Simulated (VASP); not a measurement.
A run of VASP 6.6.1 is set up as follows.

File POSCAR:

```
GaN
1.0
    3.0196780000      0.0000000000      0.0000000000
    1.5098390000      2.6151178592      0.0000000000
    1.5098390000      0.8717059531      2.4655567625
Ga N
1 1
Direct
    0.0000000000      0.0000000000      0.0000000000
    0.5000000000      0.5000000000      0.5000000000
```

Contents of INCAR.step1:

```
SYSTEM = GaN
  ALGO = Normal
  EDIFF = 1E-8
  ENCUT = 500
  ISMEAR = 0
  LASPH = .TRUE.
  LCHARG = .FALSE.
  LREAL = .FALSE.
  LWAVE = .TRUE.
  NELM = 80
  PREC = Accurate
  SIGMA = 0.01
```

INCAR.step2

```
SYSTEM = GaN
  ALGO = Exact
  EDIFF = 1E-8
  ENCUT = 500
  ISMEAR = 0
  ISTART = 1
  LASPH = .TRUE.
  LCHARG = .FALSE.
  LOPTICS = .TRUE.
  LREAL = .FALSE.
  LWAVE = .TRUE.
  NBANDS = 49
  NELM = 1
  PREC = Accurate
  SIGMA = 0.01
```

The input INCAR.step3:

```
SYSTEM = GaN
  ALGO = EVGW0
  EDIFF = 1E-8
  ENCUT = 500
  ENCUTGW = 120.0
  ISMEAR = 0
  ISTART = 1
  LASPH = .TRUE.
  LCHARG = .FALSE.
  LREAL = .FALSE.
  LWAVE = .FALSE.
  NBANDS = 49
  NBANDSGW = 17
  NELMGW = 1
  NOMEGA = 48
  PREC = Accurate
  PRECFOCK = Fast
  SIGMA = 0.01
```

File KPOINTS:

```
k-points
0
G
  5 5 5
  0 0 0
```

Potentials or basis: VASP PAW LDA potentials, release 64 (Ga_d_GW, N_GW).

Launch:

```console
$ cat potpaw_LDA.64/Ga_d_GW/POTCAR potpaw_LDA.64/N_GW/POTCAR > POTCAR
$ cp INCAR.step1 INCAR
$ mpirun -np 1 vasp_std > vasp.out
$ cp INCAR.step2 INCAR
$ mpirun -np 1 vasp_std > vasp.out
$ cp INCAR.step3 INCAR
$ mpirun -np 1 vasp_std > vasp.out
```

Question: What does it give for the quasiparticle gap?

Answer: 1.98 eV.

Question: What does it give for the least direct quasiparticle gap?

Answer: 3.31 eV.

Question: Estimate the band gap on the k mesh, mean-field level.

Answer: 0.95 eV, indirect (least direct gap 2.43 eV).

Caveat: the k points lie up to 0.51 Å⁻¹ apart; bands, screening cutoff and mesh are small and nothing is extrapolated, so the quasiparticle values aren't converged. A k mesh can miss the band edges.

Timing: the VASP run behind this (2 atoms in its input) took 1.9 min on one MPI rank of Intel Xeon Platinum 8259CL (Skylake/Cascade Lake). The host was shared with other jobs.
